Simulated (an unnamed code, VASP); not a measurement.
# Mo in VASP and in the unnamed code

Contents of INCAR:

```
SYSTEM = Mo
ALGO = Normal ; EDIFF = 1E-7
ENCUT = 520 ; GGA = CA
ISIF = 2 ; ISMEAR = -1
LASPH = .True. ; LCHARG = .False.
LREAL = .False. ; LWAVE = .False.
NBANDS = 13 ; NELM = 60
PREC = Accurate ; SIGMA = 0.1
```

KPOINTS

```
k-points
0
Gamma
  23 23 23
  0 0 0
```

The input POSCAR:

```
Mo
1.0
   -1.5355246056      1.5355246056      1.5355246056
    1.5355246056     -1.5355246056      1.5355246056
    1.5355246056      1.5355246056     -1.5355246056
Mo
1
Direct
    0.0000000000      0.0000000000      0.0000000000
```

Input for the unnamed code:

```yaml
crystal:
  lattice:
    - [-1.5355246056, 1.5355246056, 1.5355246056]
    - [1.5355246056, -1.5355246056, 1.5355246056]
    - [1.5355246056, 1.5355246056, -1.5355246056]
  atoms:
    - { symbol: Mo, position: [0.0, 0.0, 0.0] }
hamiltonian:
  xc: lda
  pseudopotentials:
    kind: paw
    paw:
      Mo: "pseudopotentials/Mo.paw"
basis:
  ecutwfc: 420
  fft_grid_basis: typed
kpoints:
  mp_grid: { grid: [23, 23, 23], shift: [0, 0, 0] }
magnetization:
  spin_polarized: false
scf:
  occupations: { method: fermi_dirac, width: 0.1 }
output:
  stress: true
```

Alike in both runs: task single point; functional LDA; k mesh 23 × 23 × 23; occupations fermi-dirac, width 0.1 eV; no spin polarisation.

|  | VASP | unnamed code |
| --- | --- | --- |
| version | VASP 6.6.1 | unnamed code |
| potentials or method | VASP PAW LDA potentials, release 64 (Mo_sv), cutoff 520 eV | plane waves (420 eV) with PAW, scalar-relativistic |
| valence electrons in the cell | 14 | 14 |

|  | VASP | unnamed code | unnamed code less VASP |
| --- | --- | --- | --- |
| pressure (GPa) | 13.8 | 12.4 | -1.37 |

LDA's correlation is that of Perdew and Zunger in VASP and of Perdew and Wang (1992) in the unnamed code.
